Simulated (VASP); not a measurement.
Crystal: PbC.

```
Pb C
1.0
     2.51234   -2.69778    0.00000
     2.51234    2.69778    0.00000
     0.00000    0.00000    3.51165
Pb C
1 1
Direct
  0.00000 0.00000 0.00000
  0.50000 0.50000 0.00000
```

The cell was generated, and may not be a known phase.

| Item | Value |
| --- | --- |
| Program | VASP 6.6.1 |
| Task | relaxation of cell and atoms |
| Functional | PBE |
| Potentials or basis | VASP PAW PBE potentials, release 64 (Pb_d, C) |
| Cutoff | 600 eV |
| k mesh | 5 × 5 × 6 |
| Occupations | gaussian, width 0.2 eV |
| Spin | no spin polarisation |

At the start: pressure -7.3 GPa; volume 23.80 Å³/atom.

Q: How do energy, volume and symmetry change on relaxing?

A: Over 16 steps the energy falls by 211.9 meV/atom and the volume is 25.87 Å³/atom (+8.7 %); space group Cmmm (No. 65, to 0.1 Å) before, P4/mmm (No. 123, to 0.1 Å).

The path:
```csv
step,energy change (eV),largest force (eV/Å),pressure (GPa),volume (Å³)
1,0.0000,0.0000,-7.25,47.60
2,-0.2160,0.0000,-0.22,40.54
3,-0.2161,0.0000,0.05,40.38
4,-0.2468,0.0000,0.25,39.76
5,-0.2130,0.0000,5.41,38.15
6,-0.2624,0.0000,0.60,39.37
7,-0.2627,0.0000,2.37,38.77
8,-0.2678,0.0000,1.26,39.09
9,-0.2861,0.0000,1.19,39.92
10,-0.2981,0.0000,1.77,41.51
11,-0.3074,0.0000,1.53,41.98
12,-0.3359,0.0000,0.93,43.40
13,-0.3858,0.0000,-0.09,46.26
14,-0.4182,0.0000,-1.28,52.01
15,-0.4233,0.0000,0.23,51.66
16,-0.4239,0.0000,-0.15,51.74
```

Final structure:
```
CELL_PARAMETERS angstrom
2.36139 -2.35356 0.00000
2.36139 2.35356 0.00000
0.00000 0.00000 4.65510
ATOMIC_POSITIONS crystal
Pb 0.00000 0.00000 0.00000
C 0.50000 0.50000 0.00000
```

Caveat: a cell axis changed by over 15 % at a fixed basis, so the end point is rough.

Run time: the PBE cell relaxation behind this (2 atoms in its input) took 4.9 min (wall time) on one MPI rank of Intel Xeon 8481C. Launch command: `mpirun -np 1 vasp_std > vasp.out`. The host was shared, so the time is rough.
